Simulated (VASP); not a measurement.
Runs of VASP 6.6.1 on Mn. The structure is that of space group P6_3/mmc (No. 194), or close to it. The cells are those of the table. This isn't the form of Mn at room conditions, which is a 58-atom cubic cell.

```csv
cell,gap on the mesh (eV),pressure (GPa)
"a = 2.366, b = 2.366, c = 3.814 Å, angles 90.0, 90.0, 120.0°, 2 atoms",none,(a)
"a = 2.400, b = 2.400, c = 3.869 Å, angles 90.0, 90.0, 120.0°, 2 atoms",none,15.4
"a = 2.433, b = 2.433, c = 3.922 Å, angles 90.0, 90.0, 120.0°, 2 atoms",none,0.5
"a = 2.331, b = 2.331, c = 3.758 Å, angles 90.0, 90.0, 120.0°, 2 atoms",none,56.9
```

Alike in all rows: task single point; level LDA; potentials or basis VASP PAW LDA potentials, release 64 (Mn_pv); no spin polarisation; k mesh 17 × 17 × 9; cutoff (eV) 520; smearing fermi-dirac 0.1 eV.

Q: Fill in the values left out.

A: (a) 33.4.

Caveats: the run has no spin polarisation; the cell stands under pressure (at least some runs).

A gap of «none» marks levels without a gap at the run's occupations.

Run times: 4 timed runs behind this (LDA single point; inputs of 2 atoms) took 5.9 to 6.5 min of wall time each, on one MPI rank of Intel Xeon 8259CL. Launch command: `mpirun -np 1 vasp_std > vasp.out`. The hosts were shared, so the times are rough.
